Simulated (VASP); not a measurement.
# CoSi (NiAs type) (P6_3/mmc) in VASP: further runs

The runs below take CoSi (NiAs type) through relaxation of shape and atoms at fixed volume, single point, with PBE.

Program: VASP 6.6.1. These are calculated values, not measurements. Logs are shortened: lines on timing, memory, paths and dates and some standing lists are left out, and cuts for length are marked.

## 1. The cell of the first run

It takes space group P6_3/mmc (No. 194, hexagonal). The conventional cell has a = 3.138 Å, b = 3.138 Å, c = 4.663 Å, α = 90.00°, β = 90.00°, γ = 120.00°. Within 2.9 Å of Co (site symmetry -3m) lie 6 Si at 2.15 Å and 2 Co at 2.33 Å. Within 3.0 Å of Si (site symmetry -6m2) lie 6 Co at 2.15 Å and 6 Si at 2.95 Å.

## 2. Relaxation of shape and atoms at fixed volume, PBE

INCAR reads:

```
SYSTEM = CoSi
  PREC = Accurate
  ENCUT = 600
  EDIFF = 1E-6
  ISMEAR = -1
  SIGMA = 0.08
  LREAL = .FALSE.
  LASPH = .TRUE.
  NELM = 60
  ALGO = Normal
  ISIF = 4
  LWAVE = .FALSE.
  LCHARG = .FALSE.
  GGA = PE
  IBRION = 2
  NSW = 50
  EDIFFG = -0.005
```

KPOINTS reads:

```
regular mesh
0
G
  12 12 7
  0 0 0
```

POSCAR reads:

```
CoSi
1.0
    3.1381534557      0.0000000000      0.0000000000
   -1.5690767278      2.7177206136      0.0000000000
    0.0000000000      0.0000000000      4.6633842468
Co Si
2 2
Direct
    0.0000000000      0.0000000000      0.0000000000
    0.0000000000      0.0000000000      0.5000000000
    0.3333333333      0.6666666667      0.2500000000
    0.6666666667      0.3333333333      0.7500000000
```

Potentials or basis: VASP PAW PBE potentials, release 64 (Co, Si).

On the command line:

```
> cat potpaw_PBE.64/Co/POTCAR potpaw_PBE.64/Si/POTCAR > POTCAR
> mpirun -np 1 vasp_std > vasp.out
```

OUTCAR:

```text
SYSTEM = CoSi
   PREC = Accurate
   ENCUT = 600
   EDIFF = 1E-6
   ISMEAR = -1
   LREAL = .FALSE.
   LASPH = .TRUE.
   NELM = 60
   ISIF = 4
   GGA = PE
   IBRION = 2
   NSW = 50
   EDIFFG = -0.005

 ion  position               nearest neighbor table
   1  0.000  0.000  0.000-   3 2.15   4 2.15   3 2.15   4 2.15   4 2.15   3 2.15   2 2.33   2 2.33

   2  0.000  0.000  0.500-   3 2.15   4 2.15   3 2.15   4 2.15   4 2.15   3 2.15   1 2.33   1 2.33

   3  0.333  0.667  0.250-   1 2.15   2 2.15   1 2.15   2 2.15   1 2.15   2 2.15   4 2.95   4 2.95
                             4 2.95   4 2.95   4 2.95   4 2.95
   4  0.667  0.333  0.750-   1 2.15   2 2.15   1 2.15   2 2.15   1 2.15   2 2.15   3 2.95   3 2.95
                             3 2.95   3 2.95   3 2.95   3 2.95

  LATTYP: Found a hexagonal cell.
 ALAT       =     3.1381534557
 C/A-ratio  =     1.4860281094

  Lattice vectors:

 A1 = (   3.1381534557,   0.0000000000,   0.0000000000)
 A2 = (  -1.5690767278,   2.7177206136,   0.0000000000)
 A3 = (   0.0000000000,   0.0000000000,   4.6633842468)

Analysis of symmetry for initial positions (statically):
=====================================================================
 Subroutine PRICEL returns:
 Original cell was already a primitive cell.

 Routine SETGRP: Setting up the symmetry group for a
 hexagonal supercell.

 Subroutine GETGRP returns: Found 24 space group operations
 (whereof 12 operations were pure point group operations)
 out of a pool of 24 trial point group operations.

The static configuration has the point symmetry D_3d.
 The point group associated with its full space group is D_6h.

Analysis of symmetry for dynamics (positions and initial velocities):
=====================================================================
 Subroutine PRICEL returns:
 Original cell was already a primitive cell.

 Routine SETGRP: Setting up the symmetry group for a
 hexagonal supercell.

 Subroutine GETGRP returns: Found 24 space group operations
 (whereof 12 operations were pure point group operations)
 out of a pool of 24 trial point group operations.

The dynamic configuration has the point symmetry D_3d.
 The point group associated with its full space group is D_6h.

 Subroutine INISYM returns: Found 24 space group operations
 (whereof 12 operations are pure point group operations),
 and found     1 'primitive' translations

----------------------------------------------------------------------------------------

                                     Primitive cell

  volume of cell :      39.7723

  direct lattice vectors                    reciprocal lattice vectors
     3.138153456  0.000000000  0.000000000     0.318658732  0.183977705  0.000000000
    -1.569076728  2.717720614  0.000000000     0.000000000  0.367955409  0.000000000
     0.000000000  0.000000000  4.663384247     0.000000000  0.000000000  0.214436544

  length of vectors
     3.138153456  3.138153456  4.663384247     0.367955409  0.367955409  0.214436544

  position of ions in fractional coordinates (direct lattice)
     0.000000000  0.000000000  0.000000000
     0.000000000  0.000000000  0.500000000
     0.333333333  0.666666667  0.250000000
     0.666666667  0.333333333  0.750000000

  ion indices of the primitive-cell ions
   primitive index   ion index
                 1           1
                 2           2
                 3           3
                 4           4

----------------------------------------------------------------------------------------

 KPOINTS: regular mesh

Automatic generation of k-mesh.
 Grid dimensions read from file:
 generate k-points for:   12   12    7

 Generating k-lattice:

  Cartesian coordinates                     Fractional coordinates (reciprocal lattice)
     0.026554894  0.015331475  0.000000000     0.083333333  0.000000000  0.000000000
     0.000000000  0.030662951  0.000000000     0.000000000  0.083333333  0.000000000
     0.000000000  0.000000000  0.030633792     0.000000000  0.000000000  0.142857143

  Length of vectors
     0.030662951  0.030662951  0.030633792

  Shift w.r.t. Gamma in fractional coordinates (k-lattice)
     0.000000000  0.000000000  0.000000000

 Subroutine IBZKPT returns following result:
 ===========================================

 Found     76 irreducible k-points:

 Following reciprocal coordinates:
            Coordinates               Weight
  0.000000  0.000000  0.000000      1.000000
  0.083333 -0.000000  0.000000      6.000000
  0.166667 -0.000000  0.000000      6.000000
  0.250000 -0.000000  0.000000      6.000000
  0.333333 -0.000000  0.000000      6.000000
  0.416667  0.000000  0.000000      6.000000
[... 16 lines left out ...]
  0.250000 -0.000000  0.142857     12.000000
  0.333333 -0.000000  0.142857     12.000000
 [... further k-points ...]
   k-points           NKPTS =     76   k-points in BZ     NKDIM =     76   number of bands    NBANDS=     17
   number of dos      NEDOS =    301   number of ions     NIONS =      4
   total plane-waves  NPLWV =  31360
   dimension x,y,z NGX =    28 NGY =   28 NGZ =   40
   dimension x,y,z NGXF=    56 NGYF=   56 NGZF=   80
   ions per type =               2   2
   NGX,Y,Z   is equivalent  to a cutoff of  14.83, 14.83, 14.26 a.u.
   NGXF,Y,Z  is equivalent  to a cutoff of  29.67, 29.67, 28.52 a.u.
 SYSTEM =  CoSi
   PREC   = accura    normal or accurate (medium, high low for compatibility)
   ISTART =      0    job   : 0-new  1-cont  2-samecut
   ICHARG =      2    charge: 1-file 2-atom 10-const
   ISPIN  =      1    spin polarized calculation?
   LNONCOLLINEAR =      F non collinear calculations
   LSORBIT =      F    spin-orbit coupling
   LASPH  =      T    aspherical Exc in radial PAW
   ENCUT  =  600.0 eV  44.10 Ry    6.64 a.u.   6.27  6.27  9.31*2*pi/ulx,y,z
   NELM   =     60;   NELMIN=  2; NELMDL= -5     # of ELM steps
   EDIFF  = 0.1E-05   stopping-criterion for ELM
   LREAL  =      F    real-space projection
   EDIFFG = -.5E-02   stopping-criterion for IOM
   NSW    =     50    number of steps for IOM
   IBRION =      2    ionic relax: 0-MD 1-quasi-New 2-CG
   NFREE  =      1    steps in history (QN), initial steepest desc. (CG)
   ISIF   =      4    stress and relaxation
   ISYM   =      2    0-nonsym 1-usesym 2-fastsym
   POTIM  = 0.5000    time-step for ionic-motion
   TEBEG  =    0.0;   TEEND  =   0.0 temperature during run
   PSTRESS=    0.0 pullay stress
   NELECT =      26.0000    total number of electrons
   NUPDOWN=      -1.0000    fix difference up-down
   EMIN   =  10.00;   EMAX   =-10.00  energy-range for DOS
   EFERMI =   0.00;   METHOD = LEGACY
   ISMEAR =    -1;   SIGMA  =   0.08  broadening in eV -4-tet -1-fermi 0-gaus
   EFERMI_NEDOS =   21; number of points for ismear=-14 and -15
   IALGO  =     38    algorithm
   IMIX   =      4    mixing-type and parameters
     AMIX     =   0.40;   BMIX     =  1.00
     AMIX_MAG =   1.60;   BMIX_MAG =  1.00
  volume/ion in A,a.u.               =       9.94        67.10
  Fermi-wavevector in a.u.,A,eV,Ry     =   1.420821  2.684961 27.466502  2.018731
  Thomas-Fermi vector in A             =   2.541695
   LORBIT       =      0    0 simple, 1 ext, 2 COOP (PROOUT), +10 PAW based schemes
   GGA     = PE    functional components
   LHFCALC =     F    Hartree Fock is set to
   AEXX    =    0.0000 exact exchange contribution
   IVDW    =     0    specifies the selected vdW correction
   LEPSILON=     F    determine dielectric tensor
   LRPA    =     F    only Hartree local field effects (RPA)
 conjugate gradient relaxation of ions
 non-spin polarized calculation
  energy-cutoff  :      600.00
  volume of cell :       39.77
 maximum number of plane-waves:      1339
 NGX is ok and might be reduce to    28
   NGX = 13   NGY = 13   NGZ = 19

--------------------------------------- Ionic step        1  -------------------------------------------

 number of electron      25.9999998 magnetization

 Free energy of the ion-electron system (eV)
  ---------------------------------------------------
  ext. energy  EPLUGINS =         0.00000000
  ---------------------------------------------------
  free energy    TOTEN  =       -24.75258142 eV

  energy without entropy =      -24.71923344  energy(sigma->0) =      -24.73590743

------------------------ aborting loop because EDIFF is reached ----------------------------------------

  FORCE on cell =-STRESS in cart. coord.  units (eV):
  Direction    XX          YY          ZZ          XY          YZ          ZX
  --------------------------------------------------------------------------------------
  -------------------------------------------------------------------------------------
  Total       15.3679241     15.3679241     18.2063674      0.0000000      0.0000000      0.0000000
  in kB      619.0783324    619.0783324    733.4216052      0.0000000      0.0000000      0.0000000
  external PRESSURE =     657.1927567 kB  Pullay stress =       0.0000000 kB
[... 99 lines left out ...]
  energy  without entropy=      -24.7637261679  energy(sigma->0) =      -24.78053762

--------------------------------------- Ionic step        4  -------------------------------------------

 number of electron      25.9999999 magnetization

 Free energy of the ion-electron system (eV)
  ---------------------------------------------------
  ext. energy  EPLUGINS =         0.00000000
  ---------------------------------------------------
  free energy    TOTEN  =       -24.79735591 eV

  energy without entropy =      -24.76378073  energy(sigma->0) =      -24.78056832

 E-fermi :  13.2991     XC(G=0): -13.2262

 val. band max:       13.2454278093   @ k =   0.5000  -0.0000   0.0000
 cond. band min:      13.3209207307   @ k =   0.2500   0.0833   0.0000
 fundamental gap:      0.0754929215
 Fermi energy:        13.2990659698

 k-point     1 :       0.0000    0.0000    0.0000
  band No.  band energies     occupation
      1      -0.6050      2.00000
      2       5.1235      2.00000
      3       5.5302      2.00000
      4       9.0732      2.00000
      5       9.0844      2.00000
      6       9.0844      2.00000
[... 9 lines left out ...]
     16      20.1105      0.00000
     17      20.7552      0.00000
[... 443 lines left out ...]
      1       1.7802      2.00000
      2       5.0961      2.00000
      3       7.2112      2.00000
      4       7.9635      2.00000
      5       9.0745      2.00000
      6       9.1382      2.00000
[... 9 lines left out ...]
     16      17.2339      0.00000
     17      19.0131      0.00000

 [... further k-points ...]

------------------------ aborting loop because EDIFF is reached ----------------------------------------

  FORCE on cell =-STRESS in cart. coord.  units (eV):
  Direction    XX          YY          ZZ          XY          YZ          ZX
  --------------------------------------------------------------------------------------
  -------------------------------------------------------------------------------------
  Total       15.8832281     15.8832281     15.9005679      0.0000000      0.0000000      0.0000000
  in kB      639.8367338    639.8367338    640.5352471      0.0000000      0.0000000      0.0000000
  external PRESSURE =     640.0695716 kB  Pullay stress =       0.0000000 kB
[... 19 lines left out ...]
  FREE ENERGIE OF THE ION-ELECTRON SYSTEM (eV)
  ---------------------------------------------------
  free  energy   TOTEN  =       -24.7973559057 eV

  energy  without entropy=      -24.7637807257  energy(sigma->0) =      -24.78056832

 reached required accuracy - stopping structural energy minimisation
```

Wall time 87 s (1 thread of Intel Xeon 6975P-C (Granite Rapids), shared host); peak memory 0.22 GiB.

Results:

* Free energy: -24.7974 eV
* Energy gained by relaxing: 11.2 meV/atom
* Ionic steps: 4
* Pressure after relaxing: 64.0 GPa
* Band gap on the k mesh: zero (bands 13 and 14 overlap by 3.30 eV)

Step by step:
```csv
step,energy change (eV),largest force (eV/Å),pressure (GPa),volume (Å³)
1,0.0000,0.0000,65.72,39.77
2,-0.0409,0.0000,64.53,39.77
3,-0.0448,0.0000,64.00,39.77
4,-0.0448,0.0000,64.01,39.77
```

Final structure:
```
Co Si
1.0
     3.08793    0.00000    0.00000
    -1.54396    2.67422    0.00000
     0.00000    0.00000    4.81632
Co Si
2 2
Direct
  0.00000 0.00000 0.00000
  0.00000 0.00000 0.50000
  0.33333 0.66667 0.25000
  0.66667 0.33333 0.75000
```

Caveat: the run has no spin polarisation. Spin polarisation is off, so any magnetic state and its effect on volume and gap are missing.

## 3. Relaxation of shape and atoms at fixed volume, PBE

This run uses another cell than the first one, of 10.94 Å³/atom.

INCAR reads:

```
PREC = Accurate
ENCUT = 600
EDIFF = 1E-7
ISMEAR = -1
SIGMA = 0.08
LREAL = F
LASPH = T
NELM = 80
ALGO = Normal
ISIF = 4
LWAVE = F
LCHARG = F
GGA = PE
IBRION = 2
NSW = 50
EDIFFG = -0.005
```

KPOINTS reads:

```
regular mesh
0
Gamma
  12 12 7
```

POSCAR reads:

```
CoSi
1.0
    3.2394534115      0.0000000000      0.0000000000
   -1.6197267058      2.8054489488      0.0000000000
    0.0000000000      0.0000000000      4.8139188287
Co Si
2 2
Direct
    0.0000000000      0.0000000000      0.0000000000
    0.0000000000      0.0000000000      0.5000000000
    0.3333333333      0.6666666667      0.2500000000
    0.6666666667      0.3333333333      0.7500000000
```

Potentials or basis: VASP PAW PBE potentials, release 64 (Co, Si).

On the command line:

```
> cat potpaw_PBE.64/Co/POTCAR potpaw_PBE.64/Si/POTCAR > POTCAR
> mpirun -np 1 vasp_std > vasp.out
```

Run time: 80 s. Hardware: 1 thread of Intel Xeon 6975P-C (Granite Rapids), shared host; peak memory 0.22 GiB.

Results (log left out):

```
Free energy               : -25.9313 eV
Energy gained by relaxing : 3.1 meV/atom
Ionic steps               : 3
Pressure after relaxing   : 29.8 GPa
Band gap on the k mesh    : zero (bands 13 and 14 overlap by 3.06 eV)
```

Step by step:
```csv
step,energy change (eV),largest force (eV/Å),pressure (GPa),volume (Å³)
1,0.0000,0.0000,30.57,43.75
2,-0.0110,0.0000,30.06,43.75
3,-0.0126,0.0000,29.79,43.75
```

Final structure:
```xyz
4
Lattice="3.2104 0.0000 0.0000 -1.6052 2.7803 0.0000 0.0000 0.0000 4.9015" Properties=species:S:1:pos:R:3 pbc="T T T"
Co   -1.6052    2.7803    0.0000
Co   -1.6052    2.7803    2.4508
Si    0.0000    1.8535    1.2254
Si    1.6052    0.9268    3.6761
```

Levels at points of the mesh, in eV from the Fermi level:
| k point | band 11 | band 12 | band 13 | band 14 | band 15 | band 16 |
| --- | --- | --- | --- | --- | --- | --- |
| (0.00, 0.00, 0.00) | -0.78 | -0.78 | 1.25 | 4.18 | 4.18 | 6.48 |
| (0.50, 0.00, 0.00) | -1.25 | -1.02 | -0.74 | -0.54 | -0.19 | 3.29 |

Caveat: the run has no spin polarisation. Spin polarisation is off, so any magnetic state and its effect on volume and gap are missing.

(Part 1 of 2 ends here.)

The gap in the log of VASP goes by the Fermi energy; the results here count the filled bands.